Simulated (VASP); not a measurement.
Crystal: Mg5SiN2.

```
Mg Si N
1.0
     5.54956    0.00000    0.00000
     0.00000    5.54956    0.00000
     0.00000    0.00000    4.27257
Mg Si N
5 1 2
Cartesian
  1.5887 0.0000 0.0000
  3.9609 0.0000 0.0000
  0.0000 1.5887 0.0000
  0.0000 3.9609 0.0000
  2.7748 2.7748 2.1363
  2.7748 2.7748 0.0000
  0.0000 2.7748 2.1363
  2.7748 0.0000 2.1363
```

The cell was generated, and may not be a known phase.

```yaml
Program: VASP 6.6.1
Task: relaxation of cell and atoms
Functional: PBE
Potentials_or_basis: VASP PAW PBE potentials, release 64 (Mg, Si, N)
Cutoff: 600 eV
k_mesh: 2 × 2 × 3
Occupations: gaussian, width 0.15 eV
Spin: no spin polarisation
```

At the start: pressure 11.5 GPa; volume 16.45 Å³/atom.

Question: How do energy, volume and symmetry change on relaxing?

Answer: Over 6 steps the energy falls by 291.5 meV/atom and the volume is 21.09 Å³/atom (+28.2 %); space group P4/mmm (No. 123, to 0.1 Å) before and after.

The path:
```csv
step,energy change (eV),largest force (eV/Å),pressure (GPa),volume (Å³)
1,0.0000,3.7031,11.54,131.58
2,-1.8790,1.8678,2.98,155.13
3,-1.9149,1.3379,3.58,151.87
4,-2.3191,0.0029,0.61,164.85
5,-2.3268,0.1875,0.24,167.25
6,-2.3320,0.0664,0.03,168.69
```

Final structure:
```xyz
8
Lattice="6.3111 0.0000 0.0000 0.0000 6.3111 0.0000 0.0000 0.0000 4.2353" Properties=species:S:1:pos:R:3 pbc="T T T"
Mg    1.9457    0.0000    4.2353
Mg    4.3654    0.0000    0.0000
Mg    0.0000    1.9457    0.0000
Mg    0.0000    4.3654    0.0000
Mg    3.1555    3.1555    2.1177
Si    3.1555    3.1555    0.0000
N     0.0000    3.1555    2.1177
N     3.1555    0.0000    2.1177
```

Caveat: the k points lie up to 0.50 Å⁻¹ apart in the final cell, too coarse for converged energies and pressures of a metal; the volume moved by over 15 % at a fixed basis, so the end points are rough; the relaxation stopped at a loose force limit of 0.08 eV/Å, so its end isn't a converged minimum.

Run time: the PBE cell relaxation behind this (8 atoms in its input) took 2.5 min on one MPI rank of Intel Xeon (Emerald Rapids). The command was `mpirun -np 1 vasp_std > vasp.out`. The host was shared, so the time is rough.
